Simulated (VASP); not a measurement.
# HfS2 in VASP: further runs, part 2 of 2

VASP 6.6.1. The steps go on from the part before.

## Step 3: Single point, r2SCAN (uniaxial x strain -1.0%)

Input file POSCAR:

```
HfS2
1.0
    3.6124867069      0.0000000000      0.0000000000
   -1.8062433535      3.1601063222      0.0000000000
    0.0000000000      0.0000000000     30.4302746848
Hf S
1 2
Direct
    0.0000000000      0.0000000000      0.2957580927
    0.3326256166      0.6652512332      0.3430693986
    0.6673743834      0.3347487668      0.2484467868
```

Input file INCAR.step1:

```
PREC = Accurate
ENCUT = 440
ISMEAR = 0
SIGMA = 0.01
LREAL = F
LASPH = T
NELM = 120
LDIPOL = T
IDIPOL = 3
DIPOL = 0.5 0.5 0.296
NBANDS = 18
GGA = PE
ALGO = Normal
EDIFF = 1E-5
LWAVE = T
LCHARG = F
GGA_COMPAT = F
NELMDL = -8
```

Input file INCAR.step2:

```
PREC = Accurate
ENCUT = 440
EDIFF = 1E-6
ISMEAR = 0
SIGMA = 0.01
LREAL = F
LASPH = T
NELM = 120
ALGO = Normal
ISIF = 2
LWAVE = F
LCHARG = F
LDIPOL = T
IDIPOL = 3
DIPOL = 0.5 0.5 0.296
METAGGA = R2SCAN
LMIXTAU = T
NBANDS = 18
ISTART = 1
GGA_COMPAT = F
```

Input file KPOINTS:

```
regular mesh
0
Gamma
  12 12 1
```

Potentials or basis: VASP PAW PBE potentials, release 64 (Hf_pv, S).

Run with:

```bash
$ cat potpaw_PBE.64/Hf_pv/POTCAR potpaw_PBE.64/S/POTCAR > POTCAR
$ cp INCAR.step1 INCAR
$ mpirun -np 1 vasp_std > vasp.out
$ cp INCAR.step2 INCAR
$ mpirun -np 1 vasp_std > vasp.out
```

OUTCAR:

```text
PREC = Accurate
   ENCUT = 440
   EDIFF = 1E-6
   ISMEAR = 0
   LREAL = F
   LASPH = T
   NELM = 120
   ISIF = 2
   METAGGA = R2SCAN
   ISTART = 1

 ion  position               nearest neighbor table
   1  0.000  0.000  0.296-   3 2.54   2 2.54   3 2.54   2 2.54   3 2.55   2 2.55
   2  0.333  0.665  0.343-   1 2.54   1 2.54   1 2.55
   3  0.667  0.335  0.248-   1 2.54   1 2.54   1 2.55

  LATTYP: Found a base centered orthorhombic cell.
 ALAT       =     3.6124867069
 B/A-ratio  =     1.7495462703
 C/A-ratio  =     8.4236364460

  Lattice vectors:

 A1 = (   1.8062433535,  -3.1601063222,   0.0000000000)
 A2 = (   1.8062433534,   3.1601063222,   0.0000000000)
 A3 = (   0.0000000000,   0.0000000000,  30.4302746848)

Analysis of symmetry for initial positions (statically):
=====================================================================
 Subroutine PRICEL returns:
 Original cell was already a primitive cell.

 Routine SETGRP: Setting up the symmetry group for a
 base centered orthorhombic supercell.

 Subroutine GETGRP returns: Found  4 space group operations
 (whereof  2 operations were pure point group operations)
 out of a pool of  8 trial point group operations.

The static configuration has the point symmetry C_1h.
 The point group associated with its full space group is C_2h.

Analysis of symmetry for dynamics (positions and initial velocities):
=====================================================================
 Subroutine PRICEL returns:
 Original cell was already a primitive cell.

 Routine SETGRP: Setting up the symmetry group for a
 base centered orthorhombic supercell.

 Subroutine GETGRP returns: Found  4 space group operations
 (whereof  2 operations were pure point group operations)
 out of a pool of  8 trial point group operations.

The dynamic configuration has the point symmetry C_1h.
 The point group associated with its full space group is C_2h.

 Subroutine INISYM returns: Found  4 space group operations
 (whereof  2 operations are pure point group operations),
[... 124 lines left out ...]
   LHFCALC =     F    Hartree Fock is set to
   AEXX    =    0.0000 exact exchange contribution
   IVDW    =     0    specifies the selected vdW correction
   LEPSILON=     F    determine dielectric tensor
   LRPA    =     F    only Hartree local field effects (RPA)
 non-spin polarized calculation
 Gauss-broadening in eV      SIGMA  =   0.01
  energy-cutoff  :      440.00
  volume of cell :      347.39
 maximum number of plane-waves:      7317
 NGX is ok and might be reduce to    28
   NGX = 13   NGY = 13   NGZ =105

 dipolmoment           0.000000      0.000000      0.000000 electrons x Angstroem

 number of electron      22.0000000 magnetization

 dipolmoment           0.000000      0.000000     -0.000000 electrons x Angstroem

 Free energy of the ion-electron system (eV)
  ---------------------------------------------------
  ext. energy  EPLUGINS =         0.00000000
  ---------------------------------------------------
  free energy    TOTEN  =       -66.58748467 eV

  energy without entropy =      -66.58748467  energy(sigma->0) =      -66.58748467

 E-fermi :  -4.7426     XC(G=0):  -2.1503

 val. band max:       -4.8265233179   @ k =   0.0000   0.0000   0.0000
 cond. band min:      -3.2141144869   @ k =   0.0000   0.5000   0.0000
 fundamental gap:      1.6124088310
 Fermi energy:        -4.7426018189

 k-point     1 :       0.0000    0.0000    0.0000
  band No.  band energies     occupation
      1     -36.5884      2.00000
      2     -36.4759      2.00000
      3     -36.4739      2.00000
      4     -18.2224      2.00000
      5     -16.7663      2.00000
      6      -8.9576      2.00000
[... 481 lines left out ...]
      5     -16.6036      2.00000
      6      -9.3265      2.00000
[... 10 lines left out ...]
     17       3.2469      0.00000
     18       3.4431      0.00000

 [... further k-points ...]

------------------------ aborting loop because EDIFF is reached ----------------------------------------

 vacuum level on the upper side and lower side of the slab       (xc-potential included)         0.012         0.011

  FORCE on cell =-STRESS in cart. coord.  units (eV):
  Direction    XX          YY          ZZ          XY          YZ          ZX
  --------------------------------------------------------------------------------------
  -------------------------------------------------------------------------------------
  Total        0.2894953     -0.2390816     -0.2782676      0.0000000      0.0051623     -0.0000000
  in kB        1.3351752     -1.1026631     -1.2833921      0.0000000      0.0238088     -0.0000000
  external PRESSURE =      -0.3502933 kB  Pullay stress =       0.0000000 kB

 VOLUME and BASIS-vectors are now :
 -----------------------------------------------------------------------------
  energy-cutoff  :      440.00
  volume of cell :      347.39
      direct lattice vectors                 reciprocal lattice vectors
     3.612486707  0.000000000  0.000000000     0.276817628  0.158222525  0.000000000
    -1.806243353  3.160106322  0.000000000     0.000000000  0.316445049  0.000000000
     0.000000000  0.000000000 30.430274685     0.000000000  0.000000000  0.032862010

 POSITION                                       TOTAL-FORCE (eV/Angst)
 -----------------------------------------------------------------------------------
      0.00000      0.00000      9.00000         0.000000      0.000000      0.000000
     -0.00000      2.10226     10.43970        -0.000000      0.001829     -0.086256
      1.80624      1.05784      7.56030         0.000000     -0.001829      0.086256
 -----------------------------------------------------------------------------------
    total drift:                                0.000000     -0.000005      0.000282

  FREE ENERGIE OF THE ION-ELECTRON SYSTEM (eV)
  ---------------------------------------------------
  free  energy   TOTEN  =       -66.5874846728 eV

  energy  without entropy=      -66.5874846728  energy(sigma->0) =      -66.58748467

 vacuum level on the upper side and lower side of the slab         1.866         1.864
```

OSZICAR.step1:

```text
N       E                     dE             d eps       ncg     rms          rms(c)
DAV:   1     0.108653000107E+03    0.10865E+03   -0.84879E+03  1916   0.751E+02
DAV:   2    -0.987640515542E+01   -0.11853E+03   -0.11517E+03  2102   0.155E+02
DAV:   3    -0.245287230962E+02   -0.14652E+02   -0.14602E+02  2092   0.548E+01
[... 15 lines left out ...]
DAV:  19    -0.229194402639E+02   -0.67440E-04   -0.47870E-06  1776   0.792E-03    0.180E-02
DAV:  20    -0.229194828246E+02   -0.42561E-04   -0.91333E-07  1842   0.345E-03    0.458E-03
DAV:  21    -0.229195103226E+02   -0.27498E-04   -0.11509E-06  1720   0.381E-03    0.616E-03
DAV:  22    -0.229195223684E+02   -0.12046E-04   -0.29001E-07  1718   0.179E-03    0.301E-03
DAV:  23    -0.229195277143E+02   -0.53459E-05   -0.10690E-07  1612   0.106E-03
   1 F= -.22919528E+02 E0= -.22919528E+02  d E =-.471699E-13
```

Run time: 23 min. Hardware: 1 thread of Oxide Virtual Turin-like, shared host; peak memory 0.53 GiB.

What came out:

| Property | Result |
| --- | --- |
| Free energy | -66.5875 eV |
| Largest force | 0.086 eV/Å |
| Band gap on the k mesh | 1.61 eV (least direct gap 2.36 eV) |

Forces in eV/Å, atoms in the order of the input:
```
Hf   0.000  0.000  0.000
S    0.000  0.002 -0.086
S    0.000 -0.002  0.086
```

Levels at points of the mesh, in eV from the valence-band top:
| k point | band 8 | band 9 | band 10 | band 11 | band 12 | band 13 | band 14 | band 15 |
| --- | --- | --- | --- | --- | --- | --- | --- | --- |
| (0.00, 0.00, 0.00) | -2.71 | -0.90 | -0.06 | 0.00 | 2.36 | 2.45 | 3.25 | 6.11 |
| (0.50, 0.00, 0.00) | -2.54 | -2.33 | -1.33 | -1.16 | 1.62 | 4.50 | 4.67 | 6.66 |
| (0.00, 0.50, 0.00) | -2.47 | -2.32 | -1.36 | -1.09 | 1.61 | 4.51 | 4.61 | 6.66 |

Caveat: the cell differs from its parent crystal (uniaxial x strain -1.0%); the PAW data sets were made with another functional, which shifts forces and pressure a little; spin-orbit coupling is left out, which moves the levels of the heavy elements.
